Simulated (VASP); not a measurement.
# GaP: single point with PBE

Crystal: GaP.

```xyz
4
Lattice="1.8458 1.0657 6.3661 -1.8458 1.0657 6.3661 0.0000 -2.1314 6.3661" Properties=species:S:1:pos:R:3 pbc="T T T"
Ga    0.0000    0.0000    8.3190
Ga    0.0000    0.0000   10.7794
P     0.0000    0.0000    1.0983
P     0.0000    0.0000   18.0001
```

```json
{"Program": "VASP 6.6.1", "Task": "single point", "Functional": "PBE", "Potentials or basis": "VASP PAW PBE potentials, release 64 (Ga_d, P)", "Cutoff": "520 eV", "k mesh": "9 × 9 × 9", "Occupations": "gaussian, width 0.05 eV", "Spin": "no spin polarisation"}
```

- Pressure: 10.1 GPa
- Largest force: 0.501 eV/Å
- Band gap on the k mesh: 0.66 eV (least direct gap 1.60 eV)

Forces on the atoms (eV/Å):
```
Ga   0.000  0.000  0.501
Ga   0.000  0.000 -0.501
P    0.000  0.000 -0.410
P    0.000  0.000  0.410
```

Stress tensor (GPa, compression positive):
```
12.85  0.00  0.00
 0.00 12.85  0.00
 0.00  0.00  4.54
```

Levels at points of the mesh, in eV from the valence-band top:
```csv
k point,band 16,band 17,band 18,band 19,band 20,band 21
"(0.00, 0.00, 0.00)",-0.43,0.00,0.00,1.60,1.69,3.17
```

Run time: 4.9 min on 1 thread of AMD EPYC 9R45 96-Core Processor (Zen 5), with other jobs on the host, peak memory 0.39 GiB.

Caveat: the stress differs along the axes, from 5 to 13 GPa; semilocal functionals underestimate gaps, and a narrow one can read as zero. A k mesh can miss the band edges.
